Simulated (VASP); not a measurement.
Runs of VASP 6.6.1 on K3Re. The structure is that of space group Fm-3m (No. 225), or close to it. The cells are those of the table. 

```csv
cell,gap on the mesh (eV),pressure (GPa)
"a = 6.448 Å, angles 60.0°, 4 atoms",none,-1.8
"a = 6.030 Å, angles 60.0°, 4 atoms",none,(a)
"a = 6.194 Å, angles 60.0°, 4 atoms",none,-1.2
"a = 6.348 Å, angles 60.0°, 4 atoms",none,-1.6
"a = 6.298 Å, angles 60.0°, 4 atoms",none,-1.5
"a = 6.086 Å, angles 60.0°, 4 atoms",none,(b)
```

Alike in all rows: task single point; level PBE; potentials or basis VASP PAW PBE potentials, release 64 (K_sv, Re); no spin polarisation; k mesh 5 × 5 × 5; cutoff (eV) 600; smearing methfessel-paxton 0.15 eV.

Q: Estimate the missing entries.

A: (a) -0.5; (b) -0.8.

Caveats: spin-orbit coupling is left out, which moves the levels of the heavy elements.

A k mesh can miss the band edges, and the runs leave out spin-orbit coupling on Re.

A gap of «none» marks levels without a gap at the run's occupations.

Run times: 6 timed runs behind this (PBE single point; inputs of 4 atoms) needed 64 s to 2.2 min of wall time each (median 80 s), on one MPI rank of Intel Xeon (Emerald Rapids) or Intel Xeon 8481C. Launch command: `mpirun -np 1 vasp_std > vasp.out`. The hosts were shared with other jobs.
